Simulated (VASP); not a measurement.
# AlRu (Pm-3m) in VASP: settings compared

Aim: see how the results for AlRu move with the level of theory and the settings. Levels: PBE, PBE+D3(BJ), PBE+D4. Tasks: single point, relaxation of cell and atoms.

All numbers are computed with VASP 6.6.1; they aren't measurements. Logs are shortened: lines on timing, memory, paths and dates and some standing lists are left out, and cuts for length are marked.

### Step 1. The cell of the first run

It takes space group Pm-3m (No. 221, cubic). The conventional cell has a = 2.992 Å, b = 2.992 Å, c = 2.992 Å, α = 90.00°, β = 90.00°, γ = 90.00°. Within 3.4 Å of Ru (site symmetry m-3m) lie 8 Al at 2.59 Å and 6 Ru at 2.99 Å. Within 3.4 Å of Al (site symmetry m-3m) lie 8 Ru at 2.59 Å and 6 Al at 2.99 Å.

### Step 2. Single point, PBE

INCAR reads:

```
  PREC = Accurate
  ENCUT = 500
  EDIFF = 1E-6
  ISMEAR = 0
  SIGMA = 0.026000000000000002
  LREAL = F
  LASPH = T
  NELM = 120
  ALGO = Normal
  ISIF = 2
  LWAVE = F
  LCHARG = F
  GGA = PE
  NBANDS = 16
  GGA_COMPAT = F
```

KPOINTS reads:

```
regular mesh
0
Gamma
  9 9 9
```

POSCAR reads:

```
AlRu
1.0
    2.9916000000      0.0000000000      0.0000000000
    0.0000000000      2.9916000000      0.0000000000
    0.0000000000      0.0000000000      2.9916000000
Ru Al
1 1
Direct
    0.5000000000      0.5000000000      0.5000000000
    0.0000000000      0.0000000000      0.0000000000
```

Potentials or basis: VASP PAW PBE potentials, release 64 (Ru_pv, Al).

The run is started by

```console
> cat potpaw_PBE.64/Ru_pv/POTCAR potpaw_PBE.64/Al/POTCAR > POTCAR
> mpirun -np 1 vasp_std > vasp.out
```

OUTCAR:

```text
PREC = Accurate
   ENCUT = 500
   EDIFF = 1E-6
   ISMEAR = 0
   LREAL = F
   LASPH = T
   NELM = 120
   ISIF = 2
   GGA = PE

 ion  position               nearest neighbor table
   1  0.500  0.500  0.500-   2 2.59   2 2.59   2 2.59   2 2.59   2 2.59   2 2.59   2 2.59   2 2.59

   2  0.000  0.000  0.000-   1 2.59   1 2.59   1 2.59   1 2.59   1 2.59   1 2.59   1 2.59   1 2.59

  LATTYP: Found a simple cubic cell.
 ALAT       =     2.9916000000

  Lattice vectors:

 A1 = (   2.9916000000,   0.0000000000,   0.0000000000)
 A2 = (   0.0000000000,   2.9916000000,   0.0000000000)
 A3 = (   0.0000000000,   0.0000000000,   2.9916000000)

Analysis of symmetry for initial positions (statically):
=====================================================================
 Subroutine PRICEL returns:
 Original cell was already a primitive cell.

 Routine SETGRP: Setting up the symmetry group for a
 simple cubic supercell.

 Subroutine GETGRP returns: Found 48 space group operations
 (whereof 48 operations were pure point group operations)
 out of a pool of 48 trial point group operations.

The static configuration has the point symmetry O_h .

Analysis of symmetry for dynamics (positions and initial velocities):
=====================================================================
 Subroutine PRICEL returns:
 Original cell was already a primitive cell.

 Routine SETGRP: Setting up the symmetry group for a
 simple cubic supercell.

 Subroutine GETGRP returns: Found 48 space group operations
 (whereof 48 operations were pure point group operations)
 out of a pool of 48 trial point group operations.

The dynamic configuration has the point symmetry O_h .

 Subroutine INISYM returns: Found 48 space group operations
 (whereof 48 operations are pure point group operations),
 and found     1 'primitive' translations

----------------------------------------------------------------------------------------

                                     Primitive cell

  volume of cell :      26.7738

  direct lattice vectors                    reciprocal lattice vectors
     2.991600000  0.000000000  0.000000000     0.334269287  0.000000000  0.000000000
     0.000000000  2.991600000  0.000000000     0.000000000  0.334269287  0.000000000
     0.000000000  0.000000000  2.991600000     0.000000000  0.000000000  0.334269287

  length of vectors
     2.991600000  2.991600000  2.991600000     0.334269287  0.334269287  0.334269287

  position of ions in fractional coordinates (direct lattice)
     0.500000000  0.500000000  0.500000000
     0.000000000  0.000000000  0.000000000

  ion indices of the primitive-cell ions
   primitive index   ion index
                 1           1
                 2           2

----------------------------------------------------------------------------------------

 KPOINTS: regular mesh

Automatic generation of k-mesh.
 Grid dimensions read from file:
 generate k-points for:    9    9    9

 Generating k-lattice:

  Cartesian coordinates                     Fractional coordinates (reciprocal lattice)
     0.037141032  0.000000000  0.000000000     0.111111111  0.000000000  0.000000000
     0.000000000  0.037141032  0.000000000     0.000000000  0.111111111  0.000000000
     0.000000000  0.000000000  0.037141032     0.000000000  0.000000000  0.111111111

  Length of vectors
     0.037141032  0.037141032  0.037141032

  Shift w.r.t. Gamma in fractional coordinates (k-lattice)
     0.000000000  0.000000000  0.000000000

 Subroutine IBZKPT returns following result:
 ===========================================

 Found     35 irreducible k-points:

 Following reciprocal coordinates:
            Coordinates               Weight
  0.000000  0.000000  0.000000      1.000000
  0.111111  0.000000  0.000000      6.000000
  0.222222  0.000000  0.000000      6.000000
  0.333333  0.000000  0.000000      6.000000
  0.444444  0.000000  0.000000      6.000000
  0.111111  0.111111  0.000000     12.000000
[... 16 lines left out ...]
  0.333333  0.333333  0.111111     24.000000
  0.444444  0.333333  0.111111     48.000000
 [... further k-points ...]
   k-points           NKPTS =     35   k-points in BZ     NKDIM =     35   number of bands    NBANDS=     16
   number of dos      NEDOS =    301   number of ions     NIONS =      2
   total plane-waves  NPLWV =  13824
   dimension x,y,z NGX =    24 NGY =   24 NGZ =   24
   dimension x,y,z NGXF=    48 NGYF=   48 NGZF=   48
   ions per type =               1   1
   NGX,Y,Z   is equivalent  to a cutoff of  13.34, 13.34, 13.34 a.u.
   NGXF,Y,Z  is equivalent  to a cutoff of  26.67, 26.67, 26.67 a.u.
 SYSTEM =  unknown system
   PREC   = accura    normal or accurate (medium, high low for compatibility)
   ISTART =      0    job   : 0-new  1-cont  2-samecut
   ICHARG =      2    charge: 1-file 2-atom 10-const
   ISPIN  =      1    spin polarized calculation?
   LNONCOLLINEAR =      F non collinear calculations
   LSORBIT =      F    spin-orbit coupling
   LASPH  =      T    aspherical Exc in radial PAW
   ENCUT  =  500.0 eV  36.75 Ry    6.06 a.u.   5.45  5.45  5.45*2*pi/ulx,y,z
   NELM   =    120;   NELMIN=  2; NELMDL= -5     # of ELM steps
   EDIFF  = 0.1E-05   stopping-criterion for ELM
   LREAL  =      F    real-space projection
[... 7 lines left out ...]
   TEBEG  =    0.0;   TEEND  =   0.0 temperature during run
   PSTRESS=    0.0 pullay stress
   NELECT =      17.0000    total number of electrons
   NUPDOWN=      -1.0000    fix difference up-down
   EMIN   =  10.00;   EMAX   =-10.00  energy-range for DOS
   EFERMI =   0.00;   METHOD = LEGACY
   ISMEAR =     0;   SIGMA  =   0.03  broadening in eV -4-tet -1-fermi 0-gaus
   EFERMI_NEDOS =   21; number of points for ismear=-14 and -15
   IALGO  =     38    algorithm
   IMIX   =      4    mixing-type and parameters
     AMIX     =   0.40;   BMIX     =  1.00
     AMIX_MAG =   1.60;   BMIX_MAG =  1.00
  volume/ion in A,a.u.               =      13.39        90.34
  Fermi-wavevector in a.u.,A,eV,Ry     =   1.407087  2.659009 26.938090  1.979894
  Thomas-Fermi vector in A             =   2.529382
   LORBIT       =      0    0 simple, 1 ext, 2 COOP (PROOUT), +10 PAW based schemes
   GGA     = PE    functional components
   LHFCALC =     F    Hartree Fock is set to
   AEXX    =    0.0000 exact exchange contribution
   IVDW    =     0    specifies the selected vdW correction
   LEPSILON=     F    determine dielectric tensor
   LRPA    =     F    only Hartree local field effects (RPA)
 non-spin polarized calculation
 Gauss-broadening in eV      SIGMA  =   0.03
  energy-cutoff  :      500.00
  volume of cell :       26.77
 maximum number of plane-waves:       697
 NGX is ok and might be reduce to    24

 number of electron      16.9999995 magnetization

 Free energy of the ion-electron system (eV)
  ---------------------------------------------------
  ext. energy  EPLUGINS =         0.00000000
  ---------------------------------------------------
  free energy    TOTEN  =       -14.25183258 eV

  energy without entropy =      -14.25058619  energy(sigma->0) =      -14.25120939

 E-fermi :  10.6167     XC(G=0): -12.5689

 val. band max:       10.6002426213   @ k =   0.4444   0.4444   0.1111
 cond. band min:      10.6197085458   @ k =   0.4444   0.4444   0.1111
 fundamental gap:      0.0194659245
 Fermi energy:        10.6167127374

 k-point     1 :       0.0000    0.0000    0.0000
  band No.  band energies     occupation
      1     -31.0825      2.00000
      2     -31.0825      2.00000
      3     -31.0825      2.00000
      4       1.0424      2.00000
      5       7.1421      2.00000
      6       7.1421      2.00000
[... 8 lines left out ...]
     15      22.7791      0.00000
     16      25.8244      0.00000

 k-point     2 :       0.1111    0.0000    0.0000
  band No.  band energies     occupation
      1     -31.1073      2.00000
      2     -31.0805      2.00000
      3     -31.0805      2.00000
      4       1.2785      2.00000
      5       7.2175      2.00000
      6       7.2242      2.00000
[... 8 lines left out ...]
     15      22.7800      0.00000
     16      26.5890      0.00000

 k-point     3 :       0.2222    0.0000    0.0000
  band No.  band energies     occupation
      1     -31.1694      2.00000
      2     -31.0752      2.00000
      3     -31.0752      2.00000
      4       1.9612      2.00000
      5       7.2749      2.00000
      6       7.4437      2.00000
[... 8 lines left out ...]
     15      23.3644      0.00000
     16      27.7015      0.00000

 k-point     4 :       0.3333    0.0000    0.0000
  band No.  band energies     occupation
      1     -31.2394      2.00000
      2     -31.0692      2.00000
      3     -31.0692      2.00000
      4       3.0183      2.00000
      5       6.8540      2.00000
      6       7.7174      2.00000
[... 8 lines left out ...]
     15      23.8314      0.00000
     16      25.6668      0.00000

 k-point     5 :       0.4444    0.0000    0.0000
  band No.  band energies     occupation
      1     -31.2847      2.00000
      2     -31.0653      2.00000
      3     -31.0653      2.00000
      4       4.3270      2.00000
      5       5.7653      2.00000
      6       7.9131      2.00000
[... 8 lines left out ...]
     15      23.8725      0.00000
     16      23.8725      0.00000

 k-point     6 :       0.1111    0.1111    0.0000
  band No.  band energies     occupation
      1     -31.1060      2.00000
      2     -31.1040      2.00000
      3     -31.0784      2.00000
      4       1.5102      2.00000
      5       7.2924      2.00000
      6       7.3161      2.00000
[... 8 lines left out ...]
     15      22.8813      0.00000
     16      27.1789      0.00000
[... 267 lines left out ...]
 k-point    21 :       0.3333    0.2222    0.1111
  band No.  band energies     occupation
      1     -31.2267      2.00000
      2     -31.1509      2.00000
      3     -31.0854      2.00000
      4       3.8673      2.00000
      5       7.1232      2.00000
      6       8.0563      2.00000
[... 8 lines left out ...]
     15      23.4460      0.00000
     16      25.3920      0.00000

 k-point    22 :       0.4444    0.2222    0.1111
  band No.  band energies     occupation
      1     -31.2711      2.00000
      2     -31.1463      2.00000
      3     -31.0812      2.00000
      4       4.8293      2.00000
      5       6.2985      2.00000
      6       8.2294      2.00000
[... 8 lines left out ...]
     15      22.7819      0.00000
     16      24.5777      0.00000

 k-point    23 :       0.3333    0.3333    0.1111
  band No.  band energies     occupation
      1     -31.2203      2.00000
      2     -31.2168      2.00000
      3     -31.0791      2.00000
      4       4.4588      2.00000
      5       7.0402      2.00000
      6       8.2186      2.00000
[... 8 lines left out ...]
     15      24.1759      0.00000
     16      25.2193      0.00000

 k-point    24 :       0.4444    0.3333    0.1111
  band No.  band energies     occupation
      1     -31.2624      2.00000
      2     -31.2133      2.00000
      3     -31.0750      2.00000
      4       4.8767      2.00000
      5       6.9537      2.00000
      6       8.1929      2.00000
[... 8 lines left out ...]
     15      23.7642      0.00000
     16      24.2636      0.00000

 [... further k-points ...]
[... 5 lines left out ...]
  --------------------------------------------------------------------------------------
  -------------------------------------------------------------------------------------
  Total        0.4176883      0.4176883      0.4176883     -0.0000000     -0.0000000      0.0000000
  in kB       24.9949515     24.9949515     24.9949515     -0.0000000     -0.0000000      0.0000000
  external PRESSURE =      24.9949515 kB  Pullay stress =       0.0000000 kB

 VOLUME and BASIS-vectors are now :
 -----------------------------------------------------------------------------
  energy-cutoff  :      500.00
  volume of cell :       26.77
      direct lattice vectors                 reciprocal lattice vectors
     2.991600000  0.000000000  0.000000000     0.334269287  0.000000000  0.000000000
     0.000000000  2.991600000  0.000000000     0.000000000  0.334269287  0.000000000
     0.000000000  0.000000000  2.991600000     0.000000000  0.000000000  0.334269287

 POSITION                                       TOTAL-FORCE (eV/Angst)
 -----------------------------------------------------------------------------------
      1.49580      1.49580      1.49580         0.000000      0.000000      0.000000
      0.00000      0.00000      0.00000         0.000000      0.000000      0.000000
 -----------------------------------------------------------------------------------
    total drift:                                0.000000     -0.000000     -0.000000

  FREE ENERGIE OF THE ION-ELECTRON SYSTEM (eV)
  ---------------------------------------------------
  free  energy   TOTEN  =       -14.2518325813 eV

  energy  without entropy=      -14.2505861905  energy(sigma->0) =      -14.25120939
```

Run time: 9.5 s. Hardware: 1 thread of Intel Xeon 8259CL, shared host; peak memory 0.14 GiB.

What came out:

```
Free energy            : -14.2518 eV
Pressure               : 2.5 GPa
Band gap on the k mesh : zero (an odd number of electrons rules out a gap without spin polarisation)
```

Levels at points of the mesh, in eV from the Fermi level:
```tsv
k point	band 6	band 7	band 8	band 9	band 10	band 11	band 12	band 13
(0.00, 0.00, 0.00)	-3.47	0.25	0.25	0.25	6.18	6.18	6.18	11.07
```

(Part 1 of 2 ends here.)

The gap in the log of VASP goes by the Fermi energy; the results here count the filled bands.